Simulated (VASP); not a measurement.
A run of VASP 6.6.1 is set up as follows.

INCAR

```
  PREC = Accurate
  ENCUT = 500
  EDIFF = 1E-7
  ISMEAR = 0
  SIGMA = 0.2
  LREAL = False
  LASPH = True
  NELM = 120
  ALGO = Normal
  ISIF = 3
  LWAVE = False
  LCHARG = False
  GGA = PE
  IBRION = 2
  NSW = 36
  EDIFFG = -0.08
  GGA_COMPAT = False
  NELMIN = 4
```

The input KPOINTS:

```
Automatic mesh
0
Gamma
  6 6 5
```

File POSCAR:

```
Zn2S
1.0
    3.6589526100      0.0000000000      0.0000000000
   -1.8294763000      3.1687459100      0.0000000000
    0.0000000000      0.0000000000      3.6952980400
Zn S
2 1
Direct
    0.3333333300      0.6666666700      0.5000000000
    0.6666666700      0.3333333300      0.5000000000
    0.0000000000      0.0000000000      0.0000000000
```

Potentials or basis: VASP PAW PBE potentials, release 64 (Zn, S).

The run is started by

```console
$ cat potpaw_PBE.64/Zn/POTCAR potpaw_PBE.64/S/POTCAR > POTCAR
$ mpirun -np 1 vasp_std > vasp.out
```

Problem. Estimate the band gap on the k mesh.

Solution. Zero (bands 15 and 16 overlap by 3.16 eV).

Problem. Predict the space group after relaxing (to 0.1 Å).

Solution. P6/mmm (No. 191).

Problem. What does it give for the relaxed volume?

Solution. 18.17 Å³/atom.

Final structure:
```yaml
crystal:
  lattice:
    - [4.23869, 0.00000, 0.00000]
    - [-2.11935, 3.67082, 0.00000]
    - [0.00000, 0.00000, 3.50388]
  atoms:
    - { symbol: Zn, position: [0.33333, 0.66667, 0.50000] }
    - { symbol: Zn, position: [0.66667, 0.33333, 0.50000] }
    - { symbol: S, position: [0.00000, 0.00000, 0.00000] }
```

Caveat: the volume moved by over 15 % at a fixed basis, so the end points are rough.

Time and hardware: the PBE cell relaxation behind this (3 atoms in its input) took 97 s (wall time) on one MPI rank of Intel Xeon 8259CL. The host was shared, so the time is rough.
